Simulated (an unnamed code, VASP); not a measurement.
# BeS in VASP and in the unnamed code

Contents of POSCAR:

```
BeS
1.0
   -0.0905606894      2.4450126801      2.4450126801
    2.4450126801     -0.0905606894      2.4450126801
    2.4450126801      2.4450126801     -0.0905606894
Be S
1 1
Direct
   -0.0014497652     -0.0014497652     -0.0014497652
    0.2514497652      0.2514497652      0.2514497652
```

INCAR.step1

```
SYSTEM = BeS
PREC = Accurate ; ENCUT = 520
EDIFF = 1E-5 ; ISMEAR = 0
SIGMA = 0.01 ; LREAL = .False.
LASPH = .True. ; NELM = 120
ALGO = Normal ; ISIF = 2
LWAVE = .True. ; LCHARG = .False.
GGA = PE ; NBANDS = 11
GGA_COMPAT = .False.
```

Contents of INCAR.step2:

```
SYSTEM = BeS
PREC = Accurate ; ENCUT = 520
EDIFF = 1E-6 ; ISMEAR = 0
SIGMA = 0.01 ; LREAL = .False.
LASPH = .True. ; NELM = 120
ALGO = Normal ; ISIF = 2
LWAVE = .False. ; LCHARG = .False.
GGA = PE ; LHFCALC = .True.
HFSCREEN = 0.2079 ; PRECFOCK = Normal
ISTART = 1 ; NBANDS = 11
GGA_COMPAT = .False.
```

Contents of KPOINTS:

```
regular mesh
0
Gamma
  6 6 6
  0 0 0
```

Input for the unnamed code:

```yaml
crystal:
  lattice:
    - [-0.0905606894, 2.4450126801, 2.4450126801]
    - [2.4450126801, -0.0905606894, 2.4450126801]
    - [2.4450126801, 2.4450126801, -0.0905606894]
  atoms:
    - { symbol: Be, position: [-0.0014497652, -0.0014497652, -0.0014497652] }
    - { symbol: S, position: [0.2514497652, 0.2514497652, 0.2514497652] }
kpoints:
  mp_grid: { grid: [6, 6, 6] }
  band_path:
    path:
      - [0.0, 0.0, 0.0]
      - [-0.5, -0.5, 0.0]
      - [-0.375, -0.375, 0.25]
      - [-0.375, 0.0, 0.375]
      - [0.0, 0.0, 0.5]
      - [-0.5, -0.25, 0.25]
      - [-0.0375, 0.0, 0.0375]
    npoints: 1
hamiltonian:
  xc: hse06
scf:
  occupations: { method: fixed }
  n_extra_bands: 4
output:
  forces: true
  stress: true
  eigenvalues: true
```

Change from the starting cell: epitaxial_111 strain +4.2%.

Alike in both runs: task single point; functional HSE06; k mesh 6 × 6 × 6; no spin polarisation.

|  | VASP | unnamed code |
| --- | --- | --- |
| version | VASP 6.6.1 | unnamed code |
| potentials or method | VASP PAW PBE potentials, release 64 (Be, S) | plane waves, PAW |
| plane-wave cutoff (eV) | 520 | 420 |
| occupations | gaussian, width 0.01 eV | fixed |
| valence electrons in the cell | 8 | 8 |

```csv
,VASP,unnamed code,unnamed code less VASP
gap on the k mesh at the Fermi level (eV),3.99,4.00,+0.008
pressure (GPa),-6.5,-6.4,+0.11
"traceless stress, the component that is largest in VASP (GPa)",2.74,2.75,+0.005
rms of the force components (eV/Å),0.003,0.003,+0.0001
```

Atom by atom the forces differ by 0.000 eV/Å (rms over components). The unnamed code's warnings: stress exchange threshold loose, stress scf threshold loose.
